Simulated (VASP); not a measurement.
# Al5P2 (I-4m2) in VASP: single point with PBE

Aim: the single point of Al5P2 with PBE.

Everything below comes from runs of VASP 6.6.1. Logs are shortened: lines on timing, memory, paths and dates and some standing lists are left out, and cuts for length are marked.

## (1) The cell of the first run

It takes space group I-4m2 (No. 119, tetragonal). The conventional cell has a = 3.902 Å, b = 3.902 Å, c = 18.997 Å, α = 90.00°, β = 90.00°, γ = 90.00°. Al (site symmetry -4m2) has 4 P at 2.39 Å within 3.2 Å. Within 3.2 Å of Al (site symmetry 2mm) lie 2 P at 2.42 Å and 4 Al at 2.75 Å. Al (site symmetry -4m2) has 8 Al at 2.75 to 2.76 Å within 3.6 Å. Al (site symmetry -4m2) has 8 Al at 2.75 to 2.76 Å and 2 P at 3.37 Å within 3.6 Å. P (site symmetry 2mm) has 4 Al at 2.39 to 2.42 Å within 3.2 Å.

## (2) Single point, PBE

Input file INCAR:

```
SYSTEM = Al5P2
PREC = Accurate
ENCUT = 520
EDIFF = 1E-6
ISMEAR = 0
SIGMA = 0.1
LREAL = .False.
LASPH = .True.
NELM = 80
ALGO = Normal
ISIF = 2
LWAVE = .False.
LCHARG = .False.
GGA = PE
NBANDS = 22
```

Input file KPOINTS:

```
regular mesh
0
Gamma
  12 12 12
  0 0 0
```

Input file POSCAR:

```
Al5P2
1.0
   -1.9509263594      1.9509263594      9.4982692092
    1.9509263594     -1.9509263594      9.4982692092
    1.9509263594      1.9509263594     -9.4982692092
Al P
5 2
Direct
    0.0000000000      0.0000000000      0.0000000000
    0.3520351176      0.3520351176      0.0000000000
    0.6479648824      0.6479648824      0.0000000000
    0.2500000000      0.7500000000      0.5000000000
    0.7500000000      0.2500000000      0.5000000000
    0.9273969159      0.4273969159      0.5000000000
    0.5726030841      0.0726030841      0.5000000000
```

Potentials or basis: VASP PAW PBE potentials, release 64 (Al, P).

Run with:

```bash
> cat potpaw_PBE.64/Al/POTCAR potpaw_PBE.64/P/POTCAR > POTCAR
> mpirun -np 1 vasp_std > vasp.out
```

OUTCAR:

```text
SYSTEM = Al5P2
   PREC = Accurate
   ENCUT = 520
   EDIFF = 1E-6
   ISMEAR = 0
   LREAL = .False.
   LASPH = .True.
   NELM = 80
   ISIF = 2
   GGA = PE

 ion  position               nearest neighbor table
   1  0.000  0.000  0.000-   7 2.39   6 2.39   7 2.39   6 2.39
   2  0.352  0.352  0.000-   6 2.42   6 2.42   5 2.75   4 2.75   4 2.75   5 2.75
   3  0.648  0.648  0.000-   7 2.42   7 2.42   4 2.75   4 2.75   5 2.75   5 2.75
   4  0.250  0.750  0.500-   2 2.75   3 2.75   2 2.75   3 2.75   5 2.76   5 2.76   5 2.76   5 2.76

   5  0.750  0.250  0.500-   2 2.75   3 2.75   2 2.75   3 2.75   4 2.76   4 2.76   4 2.76   4 2.76

   6  0.927  0.427  0.500-   1 2.39   1 2.39   2 2.42   2 2.42
   7  0.573  0.073  0.500-   1 2.39   1 2.39   3 2.42   3 2.42

  LATTYP: Found a body centered tetragonal cell.
 ALAT       =     3.9018527188
 C/A-ratio  =     4.8685944313

  Lattice vectors:

 A1 = (  -1.9509263594,   1.9509263594,   9.4982692092)
 A2 = (   1.9509263594,  -1.9509263594,   9.4982692092)
 A3 = (   1.9509263594,   1.9509263594,  -9.4982692092)

Analysis of symmetry for initial positions (statically):
=====================================================================
 Subroutine PRICEL returns:
 Original cell was already a primitive cell.

 Routine SETGRP: Setting up the symmetry group for a
 body centered tetragonal supercell.

 Subroutine GETGRP returns: Found  8 space group operations
 (whereof  8 operations were pure point group operations)
 out of a pool of 16 trial point group operations.

The static configuration has the point symmetry D_2d.

Analysis of symmetry for dynamics (positions and initial velocities):
=====================================================================
 Subroutine PRICEL returns:
 Original cell was already a primitive cell.

 Routine SETGRP: Setting up the symmetry group for a
 body centered tetragonal supercell.

 Subroutine GETGRP returns: Found  8 space group operations
 (whereof  8 operations were pure point group operations)
 out of a pool of 16 trial point group operations.

The dynamic configuration has the point symmetry D_2d.

 Subroutine INISYM returns: Found  8 space group operations
 (whereof  8 operations are pure point group operations),
 and found     1 'primitive' translations

----------------------------------------------------------------------------------------

                                     Primitive cell

  volume of cell :     144.6060

  direct lattice vectors                    reciprocal lattice vectors
    -1.950926359  1.950926359  9.498269209     0.000000000  0.256288505  0.052641170
     1.950926359 -1.950926359  9.498269209     0.256288505  0.000000000  0.052641170
     1.950926359  1.950926359 -9.498269209     0.256288505  0.256288505  0.000000000

  length of vectors
     9.890871816  9.890871816  9.890871816     0.261638855  0.261638855  0.362446680

  position of ions in fractional coordinates (direct lattice)
     0.000000000  0.000000000  0.000000000
     0.352035118  0.352035118  0.000000000
     0.647964882  0.647964882  0.000000000
     0.250000000  0.750000000  0.500000000
     0.750000000  0.250000000  0.500000000
     0.927396916  0.427396916  0.500000000
     0.572603084  0.072603084  0.500000000

  ion indices of the primitive-cell ions
   primitive index   ion index
                 1           1
                 2           2
                 3           3
                 4           4
                 5           5
                 6           6
                 7           7

----------------------------------------------------------------------------------------

 KPOINTS: regular mesh

Automatic generation of k-mesh.
 Grid dimensions read from file:
 generate k-points for:   12   12   12

 Generating k-lattice:

  Cartesian coordinates                     Fractional coordinates (reciprocal lattice)
     0.000000000  0.021357375  0.004386764     0.083333333 -0.000000000  0.000000000
     0.021357375  0.000000000  0.004386764    -0.000000000  0.083333333  0.000000000
     0.021357375  0.021357375  0.000000000     0.000000000  0.000000000  0.083333333

  Length of vectors
     0.021803238  0.021803238  0.030203890

  Shift w.r.t. Gamma in fractional coordinates (k-lattice)
     0.000000000  0.000000000  0.000000000

 Subroutine IBZKPT returns following result:
 ===========================================

 Found    163 irreducible k-points:

 Following reciprocal coordinates:
            Coordinates               Weight
  0.000000  0.000000  0.000000      1.000000
  0.083333  0.000000 -0.000000      8.000000
  0.166667 -0.000000  0.000000      8.000000
  0.250000  0.000000 -0.000000      8.000000
  0.333333  0.000000  0.000000      8.000000
  0.416667  0.000000 -0.000000      8.000000
[... 16 lines left out ...]
  0.500000  0.166667 -0.000000     16.000000
 -0.416667  0.166667  0.000000     16.000000
 [... further k-points ...]
   k-points           NKPTS =    163   k-points in BZ     NKDIM =    163   number of bands    NBANDS=     22
   number of dos      NEDOS =    301   number of ions     NIONS =      7
   total plane-waves  NPLWV = 512000
   dimension x,y,z NGX =    80 NGY =   80 NGZ =   80
   dimension x,y,z NGXF=   160 NGYF=  160 NGZF=  160
   ions per type =               5   2
   NGX,Y,Z   is equivalent  to a cutoff of  13.45, 13.45, 13.45 a.u.
   NGXF,Y,Z  is equivalent  to a cutoff of  26.89, 26.89, 26.89 a.u.
 SYSTEM =  Al5P2
   PREC   = accura    normal or accurate (medium, high low for compatibility)
   ISTART =      0    job   : 0-new  1-cont  2-samecut
   ICHARG =      2    charge: 1-file 2-atom 10-const
   ISPIN  =      1    spin polarized calculation?
   LNONCOLLINEAR =      F non collinear calculations
   LSORBIT =      F    spin-orbit coupling
   LASPH  =      T    aspherical Exc in radial PAW
   ENCUT  =  520.0 eV  38.22 Ry    6.18 a.u.  18.39 18.39 18.39*2*pi/ulx,y,z
   NELM   =     80;   NELMIN=  2; NELMDL= -5     # of ELM steps
   EDIFF  = 0.1E-05   stopping-criterion for ELM
   LREAL  =      F    real-space projection
   EDIFFG = 0.1E-04   stopping-criterion for IOM
   NSW    =      0    number of steps for IOM
   IBRION =     -1    ionic relax: 0-MD 1-quasi-New 2-CG
   NFREE  =      0    steps in history (QN), initial steepest desc. (CG)
   ISIF   =      2    stress and relaxation
   ISYM   =      2    0-nonsym 1-usesym 2-fastsym
   POTIM  = 0.5000    time-step for ionic-motion
   TEBEG  =    0.0;   TEEND  =   0.0 temperature during run
   PSTRESS=    0.0 pullay stress
   NELECT =      25.0000    total number of electrons
   NUPDOWN=      -1.0000    fix difference up-down
   EMIN   =  10.00;   EMAX   =-10.00  energy-range for DOS
   EFERMI =   0.00;   METHOD = LEGACY
   ISMEAR =     0;   SIGMA  =   0.10  broadening in eV -4-tet -1-fermi 0-gaus
   EFERMI_NEDOS =   21; number of points for ismear=-14 and -15
   IALGO  =     38    algorithm
   IMIX   =      4    mixing-type and parameters
     AMIX     =   0.40;   BMIX     =  1.00
     AMIX_MAG =   1.60;   BMIX_MAG =  1.00
  volume/ion in A,a.u.               =      20.66       139.41
  Fermi-wavevector in a.u.,A,eV,Ry     =   0.911996  1.723422 11.316456  0.831736
  Thomas-Fermi vector in A             =   2.036340
   LORBIT       =      0    0 simple, 1 ext, 2 COOP (PROOUT), +10 PAW based schemes
   GGA     = PE    functional components
   LHFCALC =     F    Hartree Fock is set to
   AEXX    =    0.0000 exact exchange contribution
   IVDW    =     0    specifies the selected vdW correction
   LEPSILON=     F    determine dielectric tensor
   LRPA    =     F    only Hartree local field effects (RPA)
 non-spin polarized calculation
 Gauss-broadening in eV      SIGMA  =   0.10
  energy-cutoff  :      520.00
  volume of cell :      144.61
 maximum number of plane-waves:      3917
 NGX is ok and might be reduce to    80

 number of electron      25.0000000 magnetization

 Free energy of the ion-electron system (eV)
  ---------------------------------------------------
  ext. energy  EPLUGINS =         0.00000000
  ---------------------------------------------------
  free energy    TOTEN  =       -30.49031103 eV

  energy without entropy =      -30.47972411  energy(sigma->0) =      -30.48501757

 E-fermi :   5.6892     XC(G=0):  -9.1864

 val. band max:        5.6888109393   @ k =  -0.2500  -0.2500   0.2500
 cond. band min:       5.6902438733   @ k =  -0.0833   0.1667   0.0833
 fundamental gap:      0.0014329339
 Fermi energy:         5.6892395517

 k-point     1 :       0.0000    0.0000    0.0000
  band No.  band energies     occupation
      1      -6.5568      2.00000
      2      -5.4995      2.00000
      3      -3.6609      2.00000
      4      -0.0087      2.00000
      5       0.4870      2.00000
      6       2.7840      2.00000
[... 14 lines left out ...]
     21      10.2525      0.00000
     22      10.9341      0.00000

 k-point     2 :       0.0833    0.0000   -0.0000
  band No.  band energies     occupation
      1      -6.5103      2.00000
      2      -5.4736      2.00000
      3      -3.5928      2.00000
      4      -0.0646      2.00000
      5       0.5491      2.00000
      6       2.5142      2.00000
[... 14 lines left out ...]
     21      10.3125      0.00000
     22      10.7812      0.00000

 k-point     3 :       0.1667   -0.0000    0.0000
  band No.  band energies     occupation
      1      -6.3743      2.00000
      2      -5.4025      2.00000
      3      -3.3920      2.00000
      4      -0.1971      2.00000
      5       0.5918      2.00000
      6       1.9834      2.00000
[... 14 lines left out ...]
     21      10.1295      0.00000
     22      10.6108      0.00000

 k-point     4 :       0.2500    0.0000   -0.0000
  band No.  band energies     occupation
      1      -6.1608      2.00000
      2      -5.3085      2.00000
      3      -3.0697      2.00000
      4      -0.4160      2.00000
      5       0.3525      2.00000
      6       1.4170      2.00000
[... 14 lines left out ...]
     21      10.1967      0.00000
     22      10.4915      0.00000

 k-point     5 :       0.3333    0.0000    0.0000
  band No.  band energies     occupation
      1      -5.8929      2.00000
      2      -5.2350      2.00000
      3      -2.6481      2.00000
      4      -0.7291      2.00000
      5      -0.1349      2.00000
      6       1.0328      2.00000
[... 14 lines left out ...]
     21      10.0670      0.00000
     22      10.4015      0.00000

 k-point     6 :       0.4167    0.0000   -0.0000
  band No.  band energies     occupation
      1      -5.6111      2.00000
      2      -5.2424      2.00000
      3      -2.1696      2.00000
      4      -1.1266      2.00000
      5      -0.4614      2.00000
      6       0.4665      2.00000
[... 14 lines left out ...]
     21      10.0518      0.00000
     22      10.3734      0.00000

 k-point     7 :       0.5000    0.0000   -0.0000
  band No.  band energies     occupation
      1      -5.3887      2.00000
      2      -5.3589      2.00000
      3      -1.7869      2.00000
      4      -1.4978      2.00000
      5      -0.4733      2.00000
      6       0.1146      2.00000
[... 324 lines left out ...]
      6       1.3147      2.00000
[... 14 lines left out ...]
     21      10.1307      0.00000
     22      10.4360      0.00000

 k-point    21 :       0.3333    0.1667    0.0000
  band No.  band energies     occupation
      1      -5.7186      2.00000
      2      -5.1293      2.00000
      3      -2.3857      2.00000
      4      -0.5733      2.00000
      5       0.0810      2.00000
      6       0.9489      2.00000
[... 14 lines left out ...]
     21      10.4338      0.00000
     22      10.6176      0.00000

 k-point    22 :       0.4167    0.1667   -0.0000
  band No.  band energies     occupation
      1      -5.4472      2.00000
      2      -5.1210      2.00000
      3      -1.9468      2.00000
      4      -0.8528      2.00000
      5      -0.2992      2.00000
      6       0.5114      2.00000
[... 14 lines left out ...]
     21      10.0246      0.00000
     22      10.5433      0.00000

 k-point    23 :       0.5000    0.1667   -0.0000
  band No.  band energies     occupation
      1      -5.2432      2.00000
      2      -5.2157      2.00000
      3      -1.5546      2.00000
      4      -1.2674      2.00000
      5      -0.4047      2.00000
      6       0.3367      2.00000
[... 14 lines left out ...]
     21      10.0550      0.00000
     22      10.3875      0.00000

 k-point    24 :      -0.4167    0.1667    0.0000
  band No.  band energies     occupation
      1      -5.4603      2.00000
      2      -5.1032      2.00000
      3      -1.9182      2.00000
      4      -0.9660      2.00000
      5      -0.3993      2.00000
      6       0.7694      2.00000
[... 14 lines left out ...]
     21      10.2289      0.00000
     22      10.6406      0.00000

 [... further k-points ...]

------------------------ aborting loop because EDIFF is reached ----------------------------------------

  FORCE on cell =-STRESS in cart. coord.  units (eV):
  Direction    XX          YY          ZZ          XY          YZ          ZX
  --------------------------------------------------------------------------------------
  -------------------------------------------------------------------------------------
  Total       -0.0903291     -0.0903291     -0.0538845      0.0000000      0.0000000      0.0000000
  in kB       -1.0008107     -1.0008107     -0.5970189      0.0000000      0.0000000      0.0000000
  external PRESSURE =      -0.8662135 kB  Pullay stress =       0.0000000 kB

 VOLUME and BASIS-vectors are now :
 -----------------------------------------------------------------------------
  energy-cutoff  :      520.00
  volume of cell :      144.61
      direct lattice vectors                 reciprocal lattice vectors
    -1.950926359  1.950926359  9.498269209     0.000000000  0.256288505  0.052641170
     1.950926359 -1.950926359  9.498269209     0.256288505  0.000000000  0.052641170
     1.950926359  1.950926359 -9.498269209     0.256288505  0.256288505  0.000000000

 POSITION                                       TOTAL-FORCE (eV/Angst)
 -----------------------------------------------------------------------------------
      0.00000      0.00000      0.00000        -0.000000      0.000000      0.000000
      0.00000      0.00000      6.68745        -0.000000     -0.000000      0.009463
      0.00000      0.00000     12.30909        -0.000000     -0.000000     -0.009463
      1.95093      0.00000      4.74913        -0.000000      0.000000      0.000000
      0.00000      1.95093      4.74913        -0.000000      0.000000      0.000000
      0.00000      1.95093      8.11906         0.000000     -0.000000      0.002945
      0.00000      1.95093      1.37921         0.000000     -0.000000     -0.002945
 -----------------------------------------------------------------------------------
    total drift:                               -0.000000      0.000000      0.000000

  FREE ENERGIE OF THE ION-ELECTRON SYSTEM (eV)
  ---------------------------------------------------
  free  energy   TOTEN  =       -30.4903110321 eV

  energy  without entropy=      -30.4797241130  energy(sigma->0) =      -30.48501757
```

Wall time 55 min (1 thread of Intel Xeon 8259CL, shared host); peak memory 1.1 GiB.

What came out:

```
Free energy            : -30.4903 eV
Pressure               : -0.1 GPa
Largest force          : 0.009 eV/Å
Band gap on the k mesh : zero (an odd number of electrons rules out a gap without spin polarisation)
```

Forces in eV/Å, atoms in the order of the input:
```
Al   0.000  0.000  0.000
Al   0.000  0.000  0.009
Al   0.000  0.000 -0.009
Al   0.000  0.000  0.000
Al   0.000  0.000  0.000
P    0.000  0.000  0.003
P    0.000  0.000 -0.003
```
